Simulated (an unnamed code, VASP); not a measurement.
## One calculation of NaHF2, two programs

```
CELL_PARAMETERS angstrom
1.75443 0.99514 4.58562
-1.71758 0.99164 4.57360
0.01540 -2.01695 4.58562
ATOMIC_POSITIONS crystal
Na 0.99998 0.00000 0.00002
H 0.50003 0.50000 0.49997
F 0.41562 0.41946 0.41562
F 0.58438 0.58054 0.58438
```

Alike in both runs: functional PBEsol; k mesh 9 × 9 × 9; occupations gaussian, width 0.02 eV; no spin polarisation.

The unnamed code relaxed the structure, and its values are those at the end. VASP's run is a single point on that final structure, the one shown.

```csv
,VASP,unnamed code
version,VASP 6.6.1,unnamed code
potentials or method,"VASP PAW PBE potentials, release 64 (Na_pv, H, F), cutoff 520 eV","scalar-relativistic, plane waves, PAW"
valence electrons in the cell,22,24
```

|  | VASP | unnamed code | unnamed code less VASP |
| --- | --- | --- | --- |
| gap on the k mesh at the Fermi level (eV) | 6.89 | 6.91 | +0.023 |
| least direct gap on the mesh (eV) | 7.06 | 7.07 | +0.016 |
| pressure (GPa) | 0.0 | 0.0 | +0.03 |
| rms of the force components (eV/Å) | 0.023 | 0.002 | -0.0209 |

VASP's potentials were made for PBE, not for PBEsol. VASP's potentials hold 22 valence electrons a cell and the unnamed code's 24, so a difference there can come from the potentials and not from the codes.

Cost of the runs:

- unnamed code: 176 s of wall time on 1 thread of an Arm Neoverse V2, started by `dft run input.yaml --threads 1 --pin off --max-ram 2560MiB --backend cpu --events-out ev --progress --plain --runs-dir out`.

Each run was timed once on a host shared with other jobs, which can slow it. The unnamed code's time covers its whole relaxation, of 14 steps. The unnamed code was a development build.
